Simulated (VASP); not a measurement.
The system is Cu.

```xyz
1
Lattice="0.0000 1.8100 1.8100 1.8100 0.0000 1.8100 1.8100 1.8100 0.0000" Properties=species:S:1:pos:R:3 pbc="T T T"
Cu    0.0000    0.0000    0.0000
```

* Program: VASP 6.6.1
* Task: relaxation of cell and atoms
* Functional: PBEsol
* Potentials or basis: VASP PAW PBE potentials, release 64 (Cu)
* Cutoff: 600 eV
* k mesh: 22 × 22 × 22
* Occupations: fermi-dirac, width 0.05 eV
* Spin: no spin polarisation

At the start: pressure -6.3 GPa; volume 11.86 Å³/atom.

Task: How do energy, volume and symmetry change on relaxing?

Result: Over 3 steps the energy falls by 10.2 meV/atom and the volume is 11.36 Å³/atom (-4.2 %); space group Fm-3m (No. 225, to 0.1 Å) before and after.

Step by step:
| step | energy change (eV) | largest force (eV/Å) | pressure (GPa) | volume (Å³) |
| --- | --- | --- | --- | --- |
| 1 | 0.0000 | 0.0000 | -6.28 | 11.86 |
| 2 | -0.0063 | 0.0000 | 4.45 | 11.08 |
| 3 | -0.0102 | 0.0000 | 0.00 | 11.36 |

Final structure:
```
Cu
1.0
     0.00000    1.78447    1.78447
     1.78447    0.00000    1.78447
     1.78447    1.78447    0.00000
Cu
1
Direct
  0.00000 0.00000 0.00000
```

Caveat: the PAW data sets were made with another functional, which shifts forces and pressure a little.

Timing: the PBEsol cell relaxation behind this took 45 s of wall time on one MPI rank of Intel Xeon Platinum 8488C (Sapphire Rapids). The command was `mpirun -np 1 vasp_std > vasp.out`. The host was shared with other jobs, which can slow a run.
